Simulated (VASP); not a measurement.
B16P15 (a cell with a defect): single point with PBE

B16P15 (a cell with a defect):

```
CELL_PARAMETERS angstrom
-4.54810 4.54810 -4.54810
4.54810 4.54810 4.54810
4.54810 -4.54810 -4.54810
ATOMIC_POSITIONS crystal
B 0.00103 0.00125 0.00743
B 0.99910 0.24997 0.75517
B 0.99829 0.49990 0.50623
B 0.00035 0.75062 0.25593
B 0.24977 0.99929 0.75522
B 0.22401 0.22413 0.47300
B 0.24874 0.49986 0.24992
B 0.24879 0.74973 0.00513
B 0.49965 0.99833 0.50612
B 0.49962 0.24894 0.24986
B 0.49974 0.49989 0.02521
B 0.49969 0.77570 0.74892
B 0.75053 0.00052 0.25599
B 0.74958 0.24901 0.00514
B 0.77546 0.49974 0.74874
B 0.75055 0.75075 0.50088
P 0.99819 0.99831 0.74623
P 0.00106 0.25239 0.49855
P 0.00123 0.49988 0.24772
P 0.99829 0.75102 0.99728
P 0.25225 0.00119 0.49859
P 0.25295 0.25317 0.24782
P 0.24552 0.49987 0.99497
P 0.24855 0.74753 0.74619
P 0.49975 0.00144 0.24765
P 0.49976 0.24569 0.99498
P 0.49971 0.74649 0.49460
P 0.75093 0.99856 0.99741
P 0.74731 0.24860 0.74604
P 0.74633 0.49984 0.49452
P 0.75389 0.75399 0.24928
```

* Program: VASP 6.6.1
* Task: single point
* Functional: PBE
* Potentials or basis: VASP PAW PBE potentials, release 64 (B, P)
* Cutoff: 420 eV
* k mesh: 1 × 1 × 1
* Occupations: fermi-dirac, width 0.01 eV
* Spin: no spin polarisation

```
Largest force : 0.015 eV/Å
```

Forces in eV/Å, atoms in the order of the input:
```
B    0.001 -0.002 -0.007
B   -0.004  0.002 -0.002
B   -0.003  0.000  0.005
B   -0.001  0.005  0.006
B   -0.009  0.007 -0.005
B   -0.001 -0.007  0.003
B   -0.009  0.006 -0.003
B   -0.009  0.006 -0.003
B   -0.002  0.007  0.001
B   -0.001  0.008  0.002
B    0.004 -0.006 -0.004
B    0.000  0.004  0.006
B   -0.008  0.002  0.005
B   -0.005  0.005  0.006
B    0.001  0.004 -0.005
B   -0.008  0.000 -0.003
P    0.002  0.001  0.011
P    0.002 -0.007 -0.006
P    0.000  0.003 -0.001
P   -0.004  0.003 -0.006
P    0.001 -0.008  0.004
P    0.000 -0.004 -0.006
P    0.005  0.000 -0.002
P    0.002  0.000  0.002
P    0.005 -0.011 -0.002
P    0.008 -0.005  0.005
P    0.012 -0.010 -0.002
P    0.002  0.002  0.008
P    0.006 -0.002 -0.003
P    0.007 -0.006 -0.007
P    0.009  0.004  0.003
```

Levels at points of the mesh, in eV from the Fermi level:
| k point | band 56 | band 57 | band 58 | band 59 | band 60 | band 61 | band 62 | band 63 | band 64 | band 65 |
| --- | --- | --- | --- | --- | --- | --- | --- | --- | --- | --- |
| (0.00, 0.00, 0.00) | -1.27 | -1.27 | -0.54 | -0.24 | -0.23 | 0.23 | 2.08 | 2.12 | 2.12 | 2.15 |

It took 99 s on 1 thread of Intel Xeon 8259CL, with other jobs on the host, peak memory 0.37 GiB.

Caveat: the k points lie up to 0.98 Å⁻¹ apart; the cell carries a net charge on a neutralising background, which shifts energy and pressure; the cell is charged against a uniform background, so pressure and absolute levels hang on convention.
